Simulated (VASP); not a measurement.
# Al in VASP: a series of runs

Aim: see how the results for Al move with the level of theory and the settings. Levels: PBEsol, LDA. Tasks: single point.

Program: VASP 6.6.1. These are calculated values, not measurements. Logs are shortened: lines on timing, memory, paths and dates and some standing lists are left out, and cuts for length are marked.

**1. The cell of the first run**

The cell holds a slab with vacuum, 7 atoms: a = 2.839 Å, b = 2.839 Å, c = 29.908 Å, α = 90.00°, β = 90.00°, γ = 60.00°.

**2. Single point, PBEsol**

Contents of INCAR:

```
PREC = Accurate ; ENCUT = 400
EDIFF = 1E-6 ; ISMEAR = 1
SIGMA = 0.1 ; LREAL = False
LASPH = True ; NELM = 120
ALGO = Normal ; ISIF = 2
LWAVE = False ; LCHARG = False
LDIPOL = True ; IDIPOL = 3
DIPOL = 0.5 0.5 0.500 ; GGA = PS
NBANDS = 20 ; GGA_COMPAT = False
NELMDL = -8
```

Contents of KPOINTS:

```
Automatic mesh
0
Gamma
  6 6 1
```

Contents of POSCAR:

```
Al
1.0
    2.8389975700      0.0000000000      0.0000000000
    1.4194987850      2.4586440170      0.0000000000
    0.0000000000      0.0000000000     29.9081908530
Al
7
Direct
    0.0000000000      0.0000000000      0.2674852531
    0.3333333333      0.3333333333      0.3449901687
    0.6666666667      0.6666666667      0.4224950844
    0.0000000000      0.0000000000      0.5000000000
    0.3333333333      0.3333333333      0.5775049156
    0.6666666667      0.6666666667      0.6550098313
    0.0000000000      0.0000000000      0.7325147469
```

Potentials or basis: VASP PAW PBE potentials, release 64 (Al).

Command:

```
> cat potpaw_PBE.64/Al/POTCAR > POTCAR
> mpirun -np 1 vasp_std > vasp.out
```

OUTCAR:

```text
PREC = Accurate
   ENCUT = 400
   EDIFF = 1E-6
   ISMEAR = 1
   LREAL = False
   LASPH = True
   NELM = 120
   ISIF = 2
   GGA = PS
   NELMDL = -8

 ion  position               nearest neighbor table
   1  0.000  0.000  0.267-   2 2.84   2 2.84   2 2.84
   2  0.333  0.333  0.345-   1 2.84   1 2.84   1 2.84   3 2.84   3 2.84   3 2.84
   3  0.667  0.667  0.422-   4 2.84   4 2.84   4 2.84   2 2.84   2 2.84   2 2.84
   4  0.000  0.000  0.500-   3 2.84   5 2.84   3 2.84   5 2.84   5 2.84   3 2.84
   5  0.333  0.333  0.578-   4 2.84   4 2.84   4 2.84   6 2.84   6 2.84   6 2.84
   6  0.667  0.667  0.655-   7 2.84   7 2.84   7 2.84   5 2.84   5 2.84   5 2.84
   7  0.000  0.000  0.733-   6 2.84   6 2.84   6 2.84

  LATTYP: Found a hexagonal cell.
 ALAT       =     2.8389975701
 C/A-ratio  =    10.5347715575

  Lattice vectors:

 A1 = (  -1.4194987850,  -2.4586440170,   0.0000000000)
 A2 = (   2.8389975700,   0.0000000000,   0.0000000000)
 A3 = (   0.0000000000,   0.0000000000,  29.9081908530)

Analysis of symmetry for initial positions (statically):
=====================================================================
 Subroutine PRICEL returns:
 Original cell was already a primitive cell.

 Routine SETGRP: Setting up the symmetry group for a
 hexagonal supercell.

 Subroutine GETGRP returns: Found 12 space group operations
 (whereof 12 operations were pure point group operations)
 out of a pool of 24 trial point group operations.

The static configuration has the point symmetry D_3d.

Analysis of symmetry for dynamics (positions and initial velocities):
=====================================================================
 Subroutine PRICEL returns:
 Original cell was already a primitive cell.

 Routine SETGRP: Setting up the symmetry group for a
 hexagonal supercell.

 Subroutine GETGRP returns: Found 12 space group operations
 (whereof 12 operations were pure point group operations)
 out of a pool of 24 trial point group operations.

The dynamic configuration has the point symmetry D_3d.

 Subroutine INISYM returns: Found 12 space group operations
 (whereof 12 operations are pure point group operations),
 and found     1 'primitive' translations

----------------------------------------------------------------------------------------

                                     Primitive cell

  volume of cell :     208.7617

  direct lattice vectors                    reciprocal lattice vectors
     2.838997570  0.000000000  0.000000000     0.352237005 -0.203364129  0.000000000
[... 89 lines left out ...]
   NELECT =      21.0000    total number of electrons
   NUPDOWN=      -1.0000    fix difference up-down
   EMIN   =  10.00;   EMAX   =-10.00  energy-range for DOS
   EFERMI =   0.00;   METHOD = LEGACY
   ISMEAR =     1;   SIGMA  =   0.10  broadening in eV -4-tet -1-fermi 0-gaus
   EFERMI_NEDOS =   21; number of points for ismear=-14 and -15
   IALGO  =     38    algorithm
   IMIX   =      4    mixing-type and parameters
     AMIX     =   0.40;   BMIX     =  1.00
     AMIX_MAG =   1.60;   BMIX_MAG =  1.00
  volume/ion in A,a.u.               =      29.82       201.26
  Fermi-wavevector in a.u.,A,eV,Ry     =   0.761373  1.438787  7.887152  0.579689
  Thomas-Fermi vector in A             =   1.860599
   LORBIT       =      0    0 simple, 1 ext, 2 COOP (PROOUT), +10 PAW based schemes
   GGA     = PS    functional components
   LHFCALC =     F    Hartree Fock is set to
   AEXX    =    0.0000 exact exchange contribution
   IVDW    =     0    specifies the selected vdW correction
   LEPSILON=     F    determine dielectric tensor
   LRPA    =     F    only Hartree local field effects (RPA)
 non-spin polarized calculation
 Methfessel and Paxton  Order N= 1 SIGMA  =   0.10
  energy-cutoff  :      400.00
  volume of cell :      208.76
 maximum number of plane-waves:      3826
 NGX is ok and might be reduce to    20

 number of electron      21.0000000 magnetization

 dipolmoment           0.000000      0.000000     -0.000000 electrons x Angstroem

 Free energy of the ion-electron system (eV)
  ---------------------------------------------------
  ext. energy  EPLUGINS =         0.00000000
  ---------------------------------------------------
  free energy    TOTEN  =       -27.96341285 eV

  energy without entropy =      -27.95606424  energy(sigma->0) =      -27.96096332

 E-fermi :   2.8529     XC(G=0):  -6.2176

 val. band max:        2.4158333071   @ k =   0.0000   0.0000   0.0000
 cond. band min:       2.8769710776   @ k =   0.5000   0.1667   0.0000
 fundamental gap:      0.4611377705
 Fermi energy:         2.8528978665

 k-point     1 :       0.0000    0.0000    0.0000
  band No.  band energies     occupation
      1      -8.5433      2.00000
      2      -8.1476      2.00000
      3      -7.5381      2.00000
      4      -6.6578      2.00000
      5      -5.6021      2.00000
      6      -4.3081      2.00000
[... 150 lines left out ...]
     19       5.1049      0.00000
     20       5.2991      0.00000

------------------------ aborting loop because EDIFF is reached ----------------------------------------

 vacuum level on the upper side and lower side of the slab       (xc-potential included)        -0.107        -0.107

  FORCE on cell =-STRESS in cart. coord.  units (eV):
  Direction    XX          YY          ZZ          XY          YZ          ZX
  --------------------------------------------------------------------------------------
  -------------------------------------------------------------------------------------
  Total       -1.0147789     -1.0147789      0.2727165      0.0000000      0.0000000      0.0000000
  in kB       -7.7880940     -7.7880940      2.0930093      0.0000000      0.0000000      0.0000000
  external PRESSURE =      -4.4943929 kB  Pullay stress =       0.0000000 kB

 VOLUME and BASIS-vectors are now :
 -----------------------------------------------------------------------------
  energy-cutoff  :      400.00
  volume of cell :      208.76
      direct lattice vectors                 reciprocal lattice vectors
     2.838997570  0.000000000  0.000000000     0.352237005 -0.203364129  0.000000000
     1.419498785  2.458644017  0.000000000     0.000000000  0.406728259  0.000000000
     0.000000000  0.000000000 29.908190853     0.000000000  0.000000000  0.033435657

 POSITION                                       TOTAL-FORCE (eV/Angst)
 -----------------------------------------------------------------------------------
      0.00000      0.00000      8.00000         0.000000      0.000000      0.021752
      1.41950      0.81955     10.31803         0.000000      0.000000     -0.022264
      2.83900      1.63910     12.63606        -0.000000     -0.000000     -0.083879
      0.00000      0.00000     14.95410        -0.000000      0.000000      0.000000
      1.41950      0.81955     17.27213         0.000000      0.000000      0.083879
      2.83900      1.63910     19.59016        -0.000000      0.000000      0.022264
      0.00000      0.00000     21.90819        -0.000000      0.000000     -0.021752
 -----------------------------------------------------------------------------------
    total drift:                               -0.000000     -0.000000     -0.000000

  FREE ENERGIE OF THE ION-ELECTRON SYSTEM (eV)
  ---------------------------------------------------
  free  energy   TOTEN  =       -27.9634128529 eV

  energy  without entropy=      -27.9560642440  energy(sigma->0) =      -27.96096332

 vacuum level on the upper side and lower side of the slab         6.613         6.613
```

Wall time 43 s (1 thread of Intel Xeon 8481C, shared host); peak memory 0.25 GiB.

What came out:

```
Free energy            : -27.9634 eV
Largest force          : 0.084 eV/Å
Band gap on the k mesh : zero (an odd number of electrons rules out a gap without spin polarisation)
```

Forces on the atoms (eV/Å):
```
Al   0.000  0.000  0.022
Al   0.000  0.000 -0.022
Al   0.000  0.000 -0.084
Al   0.000  0.000  0.000
Al   0.000  0.000  0.084
Al   0.000  0.000  0.022
Al   0.000  0.000 -0.022
```

Caveat: the k points lie up to 0.43 Å⁻¹ apart, too coarse for converged energies and pressures of a metal; the PAW data sets were made with another functional, which shifts forces and pressure a little.

**3. Single point, LDA**

This run uses another cell than the first one.

Edit INCAR of step 2 so:

```diff
@@ -7,3 +7,3 @@
 LDIPOL = True ; IDIPOL = 3
-DIPOL = 0.5 0.5 0.500 ; GGA = PS
+DIPOL = 0.5 0.5 0.500 ; GGA = CA
 NBANDS = 20 ; GGA_COMPAT = False
```

Contents of KPOINTS:

```
Automatic mesh
0
Gamma
  13 13 1
```

Contents of POSCAR:

```
Al
1.0
    2.8163735260      0.0000000000      0.0000000000
    1.4081867630      2.4390510200      0.0000000000
    0.0000000000      0.0000000000     29.7973561250
Al
7
Direct
    0.0000000000      0.0000000000      0.2682207401
    0.3333333333      0.3333333333      0.3466053433
    0.6666666667      0.6666666667      0.4230558499
    0.0000000000      0.0000000000      0.5000000010
    0.3333333333      0.3333333333      0.5769441552
    0.6666666667      0.6666666667      0.6533946592
    0.0000000000      0.0000000000      0.7317792513
```

Potentials or basis: VASP PAW LDA potentials, release 64 (Al).

Command:

```
> cat potpaw_LDA.64/Al/POTCAR > POTCAR
> mpirun -np 1 vasp_std > vasp.out
```

OUTCAR:

```text
PREC = Accurate
   ENCUT = 400
   EDIFF = 1E-6
   ISMEAR = 1
   LREAL = False
   LASPH = True
   NELM = 120
   ISIF = 2
   GGA = CA
   NELMDL = -8

 ion  position               nearest neighbor table
   1  0.000  0.000  0.268-   2 2.85   2 2.85   2 2.85
   2  0.333  0.333  0.347-   3 2.80   3 2.80   3 2.80   1 2.85   1 2.85   1 2.85
   3  0.667  0.667  0.423-   2 2.80   2 2.80   2 2.80   4 2.81   4 2.81   4 2.81
   4  0.000  0.000  0.500-   3 2.81   3 2.81   3 2.81   5 2.81   5 2.81   5 2.81
   5  0.333  0.333  0.577-   6 2.80   6 2.80   6 2.80   4 2.81   4 2.81   4 2.81
   6  0.667  0.667  0.653-   5 2.80   5 2.80   5 2.80   7 2.85   7 2.85   7 2.85
   7  0.000  0.000  0.732-   6 2.85   6 2.85   6 2.85

  LATTYP: Found a hexagonal cell.
 ALAT       =     2.8163735259
 C/A-ratio  =    10.5800441065

  Lattice vectors:

 A1 = (  -1.4081867630,  -2.4390510200,   0.0000000000)
 A2 = (   2.8163735260,   0.0000000000,   0.0000000000)
 A3 = (   0.0000000000,   0.0000000000,  29.7973561250)

Analysis of symmetry for initial positions (statically):
=====================================================================
 Subroutine PRICEL returns:
 Original cell was already a primitive cell.

 Routine SETGRP: Setting up the symmetry group for a
 hexagonal supercell.

 Subroutine GETGRP returns: Found 12 space group operations
 (whereof 12 operations were pure point group operations)
 out of a pool of 24 trial point group operations.

The static configuration has the point symmetry D_3d.

Analysis of symmetry for dynamics (positions and initial velocities):
=====================================================================
 Subroutine PRICEL returns:
 Original cell was already a primitive cell.

 Routine SETGRP: Setting up the symmetry group for a
 hexagonal supercell.

 Subroutine GETGRP returns: Found 12 space group operations
 (whereof 12 operations were pure point group operations)
 out of a pool of 24 trial point group operations.

The dynamic configuration has the point symmetry D_3d.

[... 134 lines left out ...]
   LRPA    =     F    only Hartree local field effects (RPA)
 non-spin polarized calculation
 Methfessel and Paxton  Order N= 1 SIGMA  =   0.10
  energy-cutoff  :      400.00
  volume of cell :      204.69
 maximum number of plane-waves:      3764
   NGX =  9   NGY =  9   NGZ = 97

 dipolmoment           0.000000      0.000000      0.000000 electrons x Angstroem

 number of electron      21.0000000 magnetization

 dipolmoment           0.000000      0.000000     -0.000000 electrons x Angstroem

 Free energy of the ion-electron system (eV)
  ---------------------------------------------------
  ext. energy  EPLUGINS =         0.00000000
  ---------------------------------------------------
  free energy    TOTEN  =       -28.47471721 eV

  energy without entropy =      -28.47591354  energy(sigma->0) =      -28.47511598

 E-fermi :   2.5848     XC(G=0):  -6.3336

 val. band max:        2.5444974264   @ k =   0.4615   0.1538   0.0000
 cond. band min:       2.6268097959   @ k =  -0.4615   0.1538   0.0000
 fundamental gap:      0.0823123695
 Fermi energy:         2.5848072758

 k-point     1 :       0.0000    0.0000    0.0000
  band No.  band energies     occupation
      1      -8.7058      2.00000
      2      -8.3149      2.00000
      3      -7.6541      2.00000
      4      -6.8028      2.00000
      5      -5.7479      2.00000
      6      -4.4367      2.00000
[... 472 lines left out ...]
     19       4.3910     -0.00000
     20       5.2672      0.00000

------------------------ aborting loop because EDIFF is reached ----------------------------------------

 vacuum level on the upper side and lower side of the slab       (xc-potential included)        -0.124        -0.124

  FORCE on cell =-STRESS in cart. coord.  units (eV):
  Direction    XX          YY          ZZ          XY          YZ          ZX
  --------------------------------------------------------------------------------------
  -------------------------------------------------------------------------------------
  Total       -1.2895852     -1.2895852      0.1834734     -0.0000000      0.0000000      0.0000000
  in kB      -10.0941964    -10.0941964      1.4361333     -0.0000000      0.0000000      0.0000000
  external PRESSURE =      -6.2507532 kB  Pullay stress =       0.0000000 kB

 VOLUME and BASIS-vectors are now :
 -----------------------------------------------------------------------------
  energy-cutoff  :      400.00
  volume of cell :      204.69
      direct lattice vectors                 reciprocal lattice vectors
     2.816373526  0.000000000  0.000000000     0.355066539 -0.204997762  0.000000000
     1.408186763  2.439051020  0.000000000     0.000000000  0.409995524  0.000000000
     0.000000000  0.000000000 29.797356125     0.000000000  0.000000000  0.033560024

 POSITION                                       TOTAL-FORCE (eV/Angst)
 -----------------------------------------------------------------------------------
      0.00000      0.00000      7.99227         0.000000      0.000000     -0.015937
      1.40819      0.81302     10.32792        -0.000000      0.000000      0.002202
      2.81637      1.62603     12.60595         0.000000      0.000000      0.001489
      0.00000      0.00000     14.89868        -0.000000     -0.000000      0.000000
      1.40819      0.81302     17.19141        -0.000000     -0.000000     -0.001489
      2.81637      1.62603     19.46943         0.000000     -0.000000     -0.002202
      0.00000      0.00000     21.80509        -0.000000     -0.000000      0.015937
 -----------------------------------------------------------------------------------
    total drift:                               -0.000000     -0.000000      0.000001

  FREE ENERGIE OF THE ION-ELECTRON SYSTEM (eV)
  ---------------------------------------------------
  free  energy   TOTEN  =       -28.4747172056 eV

  energy  without entropy=      -28.4759135424  energy(sigma->0) =      -28.47511598

 vacuum level on the upper side and lower side of the slab         6.680         6.680
```

OSZICAR:

```text
N       E                     dE             d eps       ncg     rms          rms(c)
DAV:   1     0.363512597922E+02    0.36351E+02   -0.58786E+03   840   0.620E+02
DAV:   2    -0.262908475053E+02   -0.62642E+02   -0.59747E+02  1128   0.118E+02
DAV:   3    -0.292828444961E+02   -0.29920E+01   -0.28667E+01  1128   0.235E+01
[... 18 lines left out ...]
DAV:  22    -0.284746554893E+02   -0.33039E-04   -0.24162E-06   860   0.313E-03    0.151E-03
DAV:  23    -0.284747074220E+02   -0.51933E-04   -0.68334E-06   812   0.371E-03    0.236E-03
DAV:  24    -0.284747141078E+02   -0.66858E-05   -0.45709E-07   764   0.141E-03    0.648E-04
DAV:  25    -0.284747169270E+02   -0.28192E-05   -0.21522E-07   660   0.874E-04    0.537E-04
DAV:  26    -0.284747172056E+02   -0.27860E-06   -0.17090E-08   684   0.483E-04
   1 F= -.28474717E+02 E0= -.28475116E+02  d E =0.119634E-02
```

stdout:

```text
POSCAR found type information on POSCAR Al
 POSCAR found :  1 types and       7 ions
 scaLAPACK will be used
 LDA part: xc-table for (Slater(with rela. corr.)+CA(PZ))
 , standard interpolation
 POSCAR, INCAR and KPOINTS ok, starting setup
 FFT: planning ... GRIDC
 FFT: planning ... GRID_SOFT
 FFT: planning ... GRID
 WAVECAR not read
 entering main loop
```

Wall time 78 s (1 thread of Intel Xeon 8481C, shared host); peak memory 0.21 GiB.

Results:

```yaml
Free_energy: -28.4747 eV
Largest_force: 0.016 eV/Å
Band_gap_on_the_k_mesh: zero (an odd number of electrons rules out a gap without spin polarisation)
```

Forces on the atoms (eV/Å):
```
Al   0.000  0.000 -0.016
Al   0.000  0.000  0.002
Al   0.000  0.000  0.001
Al   0.000  0.000  0.000
Al   0.000  0.000 -0.001
Al   0.000  0.000 -0.002
Al   0.000  0.000  0.016
```

Levels at points of the mesh, in eV from the Fermi level:
```
           k point  band 7  band 8  band 9  band 10  band 11  band 12  band 13  band 14
(0.00, 0.00, 0.00)   -5.46   -3.97   -2.08    -0.23     1.57     3.06     3.86     4.80
```

The gap in the log of VASP goes by the Fermi energy; the results here count the filled bands.